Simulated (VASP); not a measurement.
# WSe2: single point with PBEsol

**What was measured.**

From “Time-resolved XUV ARPES with tunable 24–33 eV laser pulses at 30 meV resolution”, 2019, pmc:6684652, for a bulk crystal of WSe2: band gap 1.3 eV (indirect).

WSe2:

```
W Se
1.0
     3.27116    0.00000    0.00000
    -1.63558    2.83291    0.00000
     0.00000    0.00000   13.22283
W Se
2 4
Direct
  0.33333 0.66667 0.25000
  0.66667 0.33333 0.75000
  0.33333 0.66667 0.62339
  0.66667 0.33333 0.12339
  0.33333 0.66667 0.87661
  0.66667 0.33333 0.37661
```

```yaml
Program: VASP 6.6.1
Task: single point
Functional: PBEsol
Potentials_or_basis: VASP PAW PBE potentials, release 64 (W_sv, Se)
Cutoff: 520 eV
k_mesh: 8 × 8 × 2
Occupations: gaussian, width 0.01 eV
Spin: no spin polarisation
Dipole_correction: no
Further_INCAR_settings: ALGO = Normal; EDIFF = 1e-07; NBANDS = 35
```

```
Pressure               : 0.4 GPa
Largest force          : 0.061 eV/Å
Band gap on the k mesh : 1.15 eV (least direct gap 1.96 eV)
```

Forces on the atoms (eV/Å):
```
W    0.000  0.000  0.000
W    0.000  0.000  0.000
Se   0.000  0.000 -0.061
Se   0.000  0.000 -0.061
Se   0.000  0.000  0.061
Se   0.000  0.000  0.061
```

Stress tensor (GPa, compression positive):
```
0.37 0.00 0.00
0.00 0.37 0.00
0.00 0.00 0.53
```

Levels at points of the mesh, in eV from the valence-band top:
```tsv
k point	band 22	band 23	band 24	band 25	band 26	band 27	band 28	band 29	band 30	band 31
(0.00, 0.00, 0.00)	-1.39	-1.39	-1.19	-1.09	0.00	2.80	2.80	2.84	2.84	2.93
(0.50, 0.00, 0.00)	-2.36	-1.35	-1.23	-1.19	-0.99	2.28	2.31	2.42	2.78	3.06
(0.00, 0.00, 0.50)	-1.41	-1.41	-1.41	-0.24	-0.24	2.81	2.81	2.81	2.81	3.02
(0.50, 0.00, 0.50)	-2.47	-1.27	-1.27	-1.09	-1.09	2.29	2.29	2.63	2.63	3.44
```

Run time: 47 s on 1 thread of AMD EPYC 9R45 96-Core Processor (Zen 5) (shared host), peak memory 0.23 GiB.

Against the measured gap of WSe2, 1.3 eV (indirect; “Time-resolved XUV ARPES with tunable 24–33 eV laser pulses at 30 meV resolution”, 2019, pmc:6684652), the calculated 1.15 eV is off by -0.15 eV. Spin-orbit coupling on Se, W is left out. The value is that of PBEsol on a finite k mesh, which can miss the band edges, without temperature or zero-point motion. Semilocal functionals fall short of measured gaps as a rule.

Caveat: the PAW data sets were made with another functional, which shifts forces and pressure a little; spin-orbit coupling is left out, which moves the levels of the heavy elements; this functional lacks dispersion, which binds layers or chains, so the pressure and a relaxed spacing across them are unreliable.
